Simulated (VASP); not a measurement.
# Cd (P6_3/mmc) in VASP: notebook

Cd is run at these levels: LDA; tasks: relaxation of cell and atoms, single point.

Everything below comes from runs of VASP 6.6.1. Logs are shortened: lines on timing, memory, paths and dates and some standing lists are left out, and cuts for length are marked.

### 1 The cell of the first run

It takes space group P6_3/mmc (No. 194, hexagonal). Conventional cell: a = 2.979 Å, b = 2.979 Å, c = 5.618 Å, α = 90.00°, β = 90.00°, γ = 120.00°. Cd (site symmetry -6m2) has 12 Cd at 2.98 to 3.29 Å within 3.9 Å.

### 2 Relaxation of cell and atoms, LDA

Contents of INCAR:

```
SYSTEM = Cd
PREC = Accurate
ENCUT = 500
EDIFF = 1E-7
ISMEAR = -1
SIGMA = 0.05
LREAL = .False.
LASPH = .True.
NELM = 120
ALGO = Normal
ISIF = 3
LWAVE = .False.
LCHARG = .False.
IBRION = 2
NSW = 50
EDIFFG = -0.03
GGA_COMPAT = .False.
NELMIN = 4
```

Contents of KPOINTS:

```
regular mesh
0
Gamma
  10 10 5
  0 0 0
```

Contents of POSCAR:

```
Cd
1.0
    2.9788700000      0.0000000000      0.0000000000
   -1.4894350000      2.5797770900      0.0000000000
    0.0000000000      0.0000000000      5.6176500000
Cd
2
Direct
    0.3333333346      0.6666666693      0.2500000000
    0.6666666673      0.3333333346      0.7500000000
```

Potentials or basis: VASP PAW LDA potentials, release 64 (Cd).

Launch:

```sh
$ cat potpaw_LDA.64/Cd/POTCAR > POTCAR
$ mpirun -np 1 vasp_std > vasp.out
```

OUTCAR:

```text
SYSTEM = Cd
   PREC = Accurate
   ENCUT = 500
   EDIFF = 1E-7
   ISMEAR = -1
   LREAL = .False.
   LASPH = .True.
   NELM = 120
   ISIF = 3
   IBRION = 2
   NSW = 50
   EDIFFG = -0.03
   NELMIN = 4

 ion  position               nearest neighbor table
   1  0.333  0.667  0.250-   2 3.29   2 3.29   2 3.29   2 3.29   2 3.29   2 3.29
   2  0.667  0.333  0.750-   1 3.29   1 3.29   1 3.29   1 3.29   1 3.29   1 3.29

  LATTYP: Found a hexagonal cell.
 ALAT       =     2.9788700000
 C/A-ratio  =     1.8858325472

  Lattice vectors:

 A1 = (   2.9788700000,   0.0000000000,   0.0000000000)
 A2 = (  -1.4894350000,   2.5797770900,   0.0000000000)
 A3 = (   0.0000000000,   0.0000000000,   5.6176500000)

Analysis of symmetry for initial positions (statically):
=====================================================================
 Subroutine PRICEL returns:
 Original cell was already a primitive cell.

 Routine SETGRP: Setting up the symmetry group for a
 hexagonal supercell.

 Subroutine GETGRP returns: Found 24 space group operations
 (whereof 12 operations were pure point group operations)
 out of a pool of 24 trial point group operations.

The static configuration has the point symmetry D_3d.
 The point group associated with its full space group is D_6h.

Analysis of symmetry for dynamics (positions and initial velocities):
=====================================================================
 Subroutine PRICEL returns:
 Original cell was already a primitive cell.

 Routine SETGRP: Setting up the symmetry group for a
 hexagonal supercell.

 Subroutine GETGRP returns: Found 24 space group operations
 (whereof 12 operations were pure point group operations)
 out of a pool of 24 trial point group operations.

The dynamic configuration has the point symmetry D_3d.
 The point group associated with its full space group is D_6h.

 Subroutine INISYM returns: Found 24 space group operations
 (whereof 12 operations are pure point group operations),
 and found     1 'primitive' translations

----------------------------------------------------------------------------------------

                                     Primitive cell

  volume of cell :      43.1706

  direct lattice vectors                    reciprocal lattice vectors
     2.978870000  0.000000000  0.000000000     0.335697765  0.193815195  0.000000000
[... 95 lines left out ...]
   TEBEG  =    0.0;   TEEND  =   0.0 temperature during run
   PSTRESS=    0.0 pullay stress
   NELECT =      24.0000    total number of electrons
   NUPDOWN=      -1.0000    fix difference up-down
   EMIN   =  10.00;   EMAX   =-10.00  energy-range for DOS
   EFERMI =   0.00;   METHOD = LEGACY
   ISMEAR =    -1;   SIGMA  =   0.05  broadening in eV -4-tet -1-fermi 0-gaus
   EFERMI_NEDOS =   21; number of points for ismear=-14 and -15
   IALGO  =     38    algorithm
   IMIX   =      4    mixing-type and parameters
     AMIX     =   0.40;   BMIX     =  1.00
     AMIX_MAG =   1.60;   BMIX_MAG =  1.00
  volume/ion in A,a.u.               =      21.59       145.66
  Fermi-wavevector in a.u.,A,eV,Ry     =   1.346116  2.543790 24.654136  1.812028
  Thomas-Fermi vector in A             =   2.473974
   LORBIT       =      0    0 simple, 1 ext, 2 COOP (PROOUT), +10 PAW based schemes
   GGA     = CA    functional components
   LHFCALC =     F    Hartree Fock is set to
   AEXX    =    0.0000 exact exchange contribution
   IVDW    =     0    specifies the selected vdW correction
   LEPSILON=     F    determine dielectric tensor
   LRPA    =     F    only Hartree local field effects (RPA)
 conjugate gradient relaxation of ions
 non-spin polarized calculation
  energy-cutoff  :      500.00
  volume of cell :       43.17
 maximum number of plane-waves:      1131
 NGX is ok and might be reduce to    24

--------------------------------------- Ionic step        1  -------------------------------------------

 number of electron      23.9999993 magnetization

 Free energy of the ion-electron system (eV)
  ---------------------------------------------------
  ext. energy  EPLUGINS =         0.00000000
  ---------------------------------------------------
  free energy    TOTEN  =        -3.01952861 eV

  energy without entropy =       -3.01744509  energy(sigma->0) =       -3.01848685

------------------------ aborting loop because EDIFF is reached ----------------------------------------

  FORCE on cell =-STRESS in cart. coord.  units (eV):
  Direction    XX          YY          ZZ          XY          YZ          ZX
  --------------------------------------------------------------------------------------
  -------------------------------------------------------------------------------------
  Total       -1.1046920     -1.1046920     -1.0050786      0.0000000      0.0000000      0.0000000
  in kB      -40.9980685    -40.9980684    -37.3011470      0.0000000      0.0000000      0.0000000
  external PRESSURE =     -39.7657613 kB  Pullay stress =       0.0000000 kB
[... 131 lines left out ...]
--------------------------------------- Ionic step        5  -------------------------------------------

 number of electron      24.0000010 magnetization

 Free energy of the ion-electron system (eV)
  ---------------------------------------------------
  ext. energy  EPLUGINS =         0.00000000
  ---------------------------------------------------
  free energy    TOTEN  =        -3.05750069 eV

  energy without entropy =       -3.05492277  energy(sigma->0) =       -3.05621173

 E-fermi :   3.1572     XC(G=0): -11.7455

 val. band max:        3.1007150102   @ k =   0.3000   0.0000   0.0000
 cond. band min:       3.2598002245   @ k =   0.4000  -0.0000   0.0000
 fundamental gap:      0.1590852144
 Fermi energy:         3.1571806833

 k-point     1 :       0.0000    0.0000    0.0000
  band No.  band energies     occupation
      1      -6.8956      2.00000
      2      -6.5820      2.00000
      3      -6.1311      2.00000
      4      -6.1311      2.00000
      5      -6.1078      2.00000
      6      -6.0657      2.00000
[... 433 lines left out ...]
      3      -6.5526      2.00000
      4      -6.2137      2.00000
      5      -5.8994      2.00000
      6      -5.6263      2.00000
[... 8 lines left out ...]
     15       8.4164      0.00000
     16      10.2614      0.00000

 [... further k-points ...]

------------------------ aborting loop because EDIFF is reached ----------------------------------------

  FORCE on cell =-STRESS in cart. coord.  units (eV):
  Direction    XX          YY          ZZ          XY          YZ          ZX
  --------------------------------------------------------------------------------------
  -------------------------------------------------------------------------------------
  Total        0.0134829      0.0134829     -0.0024216     -0.0000000      0.0000000      0.0000000
  in kB        0.5362717      0.5362717     -0.0963186     -0.0000000      0.0000000      0.0000000
  external PRESSURE =       0.3254083 kB  Pullay stress =       0.0000000 kB
[... 17 lines left out ...]
  FREE ENERGIE OF THE ION-ELECTRON SYSTEM (eV)
  ---------------------------------------------------
  free  energy   TOTEN  =        -3.0575006935 eV

  energy  without entropy=       -3.0549227684  energy(sigma->0) =       -3.05621173

 reached required accuracy - stopping structural energy minimisation
```

Run time: 57 s. Hardware: 1 thread of Intel Xeon (Emerald Rapids), shared host; peak memory 0.16 GiB.

Results:

```
Free energy                           : -3.0575 eV
Relaxed volume                        : 20.14 Å³/atom
Relaxed cell                          : a = 2.925 Å, b = 2.925 Å, c = 5.437 Å, α = 90.00°, β = 90.00°, γ = 120.00°
Space group after relaxing (to 0.1 Å) : P6_3/mmc (No. 194)
Energy gained by relaxing             : 19.0 meV/atom
Ionic steps                           : 5
Pressure after relaxing               : 0.0 GPa
Band gap on the k mesh                : zero (bands 12 and 13 overlap by 3.89 eV)
```

The path:
| step | energy change (eV) | largest force (eV/Å) | pressure (GPa) | volume (Å³) |
| --- | --- | --- | --- | --- |
| 1 | 0.0000 | 0.0000 | -3.98 | 43.17 |
| 2 | -0.0335 | 0.0000 | 1.11 | 39.91 |
| 3 | -0.0356 | 0.0000 | -0.03 | 40.50 |
| 4 | -0.0375 | 0.0000 | 0.01 | 40.37 |
| 5 | -0.0380 | 0.0000 | 0.03 | 40.28 |

Final structure:
```
Cd
1.0
     2.92491    0.00000    0.00000
    -1.46245    2.53304    0.00000
     0.00000    0.00000    5.43693
Cd
2
Cartesian
  0.0000 1.6887 1.3592
  1.4625 0.8443 4.0777
```

Levels at points of the mesh, in eV from the Fermi level:
| k point | band 9 | band 10 | band 11 | band 12 | band 13 | band 14 | band 15 | band 16 |
| --- | --- | --- | --- | --- | --- | --- | --- | --- |
| (0.00, 0.00, 0.00) | -8.70 | -8.39 | -8.39 | -3.21 | -2.75 | 11.42 | 14.81 | 15.38 |
| (0.50, 0.00, 0.00) | -8.11 | -8.08 | -2.49 | -1.85 | 2.24 | 3.17 | 3.65 | 5.65 |

### 3 Single point, LDA

This run uses another cell than the first one, of 19.97 Å³/atom.

Contents of INCAR:

```
  PREC = Accurate
  ENCUT = 500
  EDIFF = 1E-6
  ISMEAR = -1
  SIGMA = 0.05
  LREAL = False
  LASPH = True
  NELM = 120
  ALGO = Normal
  ISIF = 2
  LWAVE = False
  LCHARG = False
  GGA = CA
  NBANDS = 19
  GGA_COMPAT = False
```

Contents of KPOINTS:

```
Automatic mesh
0
Gamma
  10 10 5
```

Contents of POSCAR:

```
Cd
1.0
    2.9155844008      0.0000000000      0.0000000000
   -1.4577922004      2.5249701579      0.0000000000
    0.0000000000      0.0000000000      5.4246187288
Cd
2
Direct
    0.3333333333      0.6666666667      0.2500000000
    0.6666666667      0.3333333333      0.7500000000
```

Potentials or basis: VASP PAW LDA potentials, release 64 (Cd).

Launch:

```sh
$ cat potpaw_LDA.64/Cd/POTCAR > POTCAR
$ mpirun -np 1 vasp_std > vasp.out
```

It took 22 s on 1 thread of Intel Xeon 8481C, shared host; peak memory 0.15 GiB.

It converged, with:

| Quantity | Value |
| --- | --- |
| Free energy | -3.0565 eV |
| Pressure | 0.7 GPa |
| Band gap on the k mesh | zero (bands 12 and 13 overlap by 3.90 eV) |

Stress tensor (GPa, compression positive):
```
0.84 0.00 0.00
0.00 0.84 0.00
0.00 0.00 0.42
```

Levels at points of the mesh, in eV from the Fermi level:
```
           k point  band 10  band 11  band 12  band 13  band 14  band 15
(0.00, 0.00, 0.00)    -8.39    -8.39    -3.25    -2.75    11.46    14.86
(0.50, 0.00, 0.00)    -8.07    -2.50    -1.84     2.27     3.19     3.71
```

The gap in the log of VASP goes by the Fermi energy; the results here count the filled bands.